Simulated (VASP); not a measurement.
Wanted: the native input for a VASP 6.6.1 run.

| Property | Result |
| --- | --- |
| Task | single point |
| Functional | PBE |
| Potentials or basis | VASP PAW PBE potentials, release 64 (Hf_pv, Ti_sv, Te) |
| Cutoff | 500 eV |
| k mesh | 3 × 3 × 3 |
| Occupations | gaussian, width 0.2 eV |
| Spin | no spin polarisation |
| Dipole correction | no |
| Further INCAR settings | ALGO = Normal; EDIFF = 1e-06; NBANDS = 41 |

The structure of Hf2TiTe5 lies in POSCAR:

```
Hf2TiTe5
1.0
    0.0000000000      6.0273269055      6.0273269055
    6.0273269055      0.0000000000      6.0273269055
    6.0273269055      6.0273269055      0.0000000000
Hf Ti Te
2 1 5
Direct
    0.2500000000      0.2500000000      0.2500000000
    0.7500000000      0.7500000000      0.7500000000
    0.0000000000      0.0000000000      0.0000000000
    0.8782094123      0.8782094123      0.8782094123
    0.8782094123      0.8782094123      0.3653717631
    0.8782094123      0.3653717631      0.8782094123
    0.3653717631      0.8782094123      0.8782094123
    0.5000000000      0.5000000000      0.5000000000
```

The cell was generated, and may not be a known phase.

These files were run (other wordings do the same):

INCAR

```
SYSTEM = Hf2TiTe5
PREC = Accurate
ENCUT = 500
EDIFF = 1E-6
ISMEAR = 0
SIGMA = 0.2
LREAL = .FALSE.
LASPH = .TRUE.
NELM = 120
ALGO = Normal
ISIF = 2
LWAVE = .FALSE.
LCHARG = .FALSE.
GGA = PE
NBANDS = 41
GGA_COMPAT = .FALSE.
```

KPOINTS

```
regular mesh
0
G
  3 3 3
  0 0 0
```

Potentials or basis: VASP PAW PBE potentials, release 64 (Hf_pv, Ti_sv, Te).

Command:

```sh
$ cat potpaw_PBE.64/Hf_pv/POTCAR potpaw_PBE.64/Ti_sv/POTCAR potpaw_PBE.64/Te/POTCAR > POTCAR
$ mpirun -np 1 vasp_std > vasp.out
```

It gave:

```json
{
  "Pressure": "-0.4 GPa",
  "Largest force": "0.138 eV/Å",
  "Band gap on the k mesh": "0.19 eV (least direct gap 0.24 eV)"
}
```

Caveat: spin-orbit coupling is left out, which moves the levels of the heavy elements; an odd mesh through Γ misses points on the zone boundary, where band edges can lie.

Run time: 10 min on 1 thread of Intel Xeon 8481C, with other jobs on the host, peak memory 0.57 GiB.
